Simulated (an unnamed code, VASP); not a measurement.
Two plane-wave programs on Ti

```
CELL_PARAMETERS angstrom
0.00000 2.02792 2.00764
2.02792 0.00000 2.00764
2.02792 2.02792 0.00000
ATOMIC_POSITIONS crystal
Ti 0.00000 0.00000 0.00000
```

Change from the starting cell: strain -0.0100 x Voigt [0, 0, 1, 0, 0, 0], atoms carried along.

Alike in both runs: task single point; functional PBEsol; k mesh 26 × 26 × 26; occupations gaussian, width 0.15 eV; no spin polarisation.

|  | VASP | unnamed code |
| --- | --- | --- |
| version | VASP 6.6.1 | unnamed code |
| potentials or method | VASP PAW PBE potentials, release 64 (Ti_sv) | scalar-relativistic, plane waves, PAW |
| plane-wave cutoff (eV) | 520 | 420 |
| valence electrons in the cell | 12 | 12 |

```tsv
	VASP	unnamed code	unnamed code less VASP
gap on the k mesh at the Fermi level (eV)	none	none	-
pressure (GPa)	1.0	1.2	+0.28
traceless stress, the component that is largest in VASP (GPa)	0.24	0.23	-0.002
```

VASP's potentials were made for PBE, not for PBEsol. A gap of «none» marks a metal or a gap that the smearing closes. The functional is the same, so the differences come from potentials, cutoffs and numerics.

Run times:

- unnamed code: 32 s of wall time on 1 thread of an Intel Xeon at 2.5 GHz (Skylake/Cascade Lake), started by `dft run input.yaml --threads 1 --pin off --max-ram 2560MiB --backend cpu --events-out ev --progress --plain --runs-dir out`.

Each run was timed once on a host shared with other jobs, which can slow it. A run may also have computed things that aren't shown. The unnamed code was a development build.
